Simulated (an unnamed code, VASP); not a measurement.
# Al3Cu: VASP beside the unnamed code

INCAR

```
SYSTEM = Al3Cu
ALGO = Fast ; EDIFF = 1E-7
ENCUT = 520 ; GGA = PS
ISIF = 2 ; ISMEAR = 0
LASPH = .True. ; LCHARG = .False.
LREAL = .False. ; LWAVE = .False.
NBANDS = 18 ; NELM = 80
PREC = Accurate ; SIGMA = 0.1
```

File KPOINTS:

```
k-points
0
Gamma
  14 14 6
  0 0 0
```

POSCAR

```
Al3Cu
1.0
    2.7784054294      0.0000000000      0.0000000000
    0.0000000000      2.7784054294      0.0000000000
    0.0000000000      0.0000000000      7.5134034100
Al Cu
3 1
Direct
    0.0000000000      0.0000000000      0.5000000000
    0.5000000000      0.5000000000      0.2261155100
    0.5000000000      0.5000000000      0.7738844900
    0.0000000000      0.0000000000      0.0000000000
```

Input for the unnamed code:

```yaml
crystal:
  lattice:
    - [2.7784054294, 0.0, 0.0]
    - [0.0, 2.7784054294, 0.0]
    - [0.0, 0.0, 7.51340341]
  atoms:
    - { symbol: Al, position: [0.0, 0.0, 0.5] }
    - { symbol: Al, position: [0.5, 0.5, 0.22611551] }
    - { symbol: Al, position: [0.5, 0.5, 0.77388449] }
    - { symbol: Cu, position: [0.0, 0.0, 0.0] }
basis:
  ecutwfc: 420
kpoints:
  mp_grid: { grid: [14, 14, 6] }
hamiltonian:
  xc: pbesol
scf:
  occupations: { method: gaussian, width: 0.1 }
output:
  forces: true
  stress: true
  eigenvalues: true
```

Alike in both runs: task single point; functional PBEsol; k mesh 14 × 14 × 6; occupations gaussian, width 0.1 eV; no spin polarisation.

|  | VASP | unnamed code |
| --- | --- | --- |
| version | VASP 6.6.1 | unnamed code |
| potentials or method | VASP PAW PBE potentials, release 64 (Al, Cu) | scalar-relativistic, plane waves, PAW |
| plane-wave cutoff (eV) | 520 | 420 |
| valence electrons in the cell | 20 | 28 |

```csv
,VASP,unnamed code,unnamed code less VASP
gap on the k mesh at the Fermi level (eV),none,none,-
pressure (GPa),1.1,0.9,-0.23
"traceless stress, the component that is largest in VASP (GPa)",1.75,1.74,-0.009
rms of the force components (eV/Å),0.091,0.099,+0.0080
```

VASP's potentials were made for PBE, not for PBEsol. Atom by atom the forces differ by 0.008 eV/Å (rms over components). A gap of «none» marks a metal or a gap that the smearing closes. VASP's potentials hold 20 valence electrons a cell and the unnamed code's 28, so a difference there can come from the potentials and not from the codes.

Time and hardware:

|  | VASP | unnamed code |
| --- | --- | --- |
| wall time | not given | 11 s |
| run on | 1 core | 1 thread |
| processor | Intel Xeon Platinum 8375C (Ice Lake) | Intel Xeon Platinum 8259CL (Skylake/Cascade Lake) |
| launch command | `mpirun -np 1 vasp_std > vasp.out` | `dft run input.yaml --threads 1 --pin off --max-ram 2560MiB --backend cpu --events-out ev --progress --plain --runs-dir out` |

Each time is that of a single run on a shared host, so it is rough. A time includes anything else that the run computed. The unnamed code was a development build. These times show the scale of the cost.
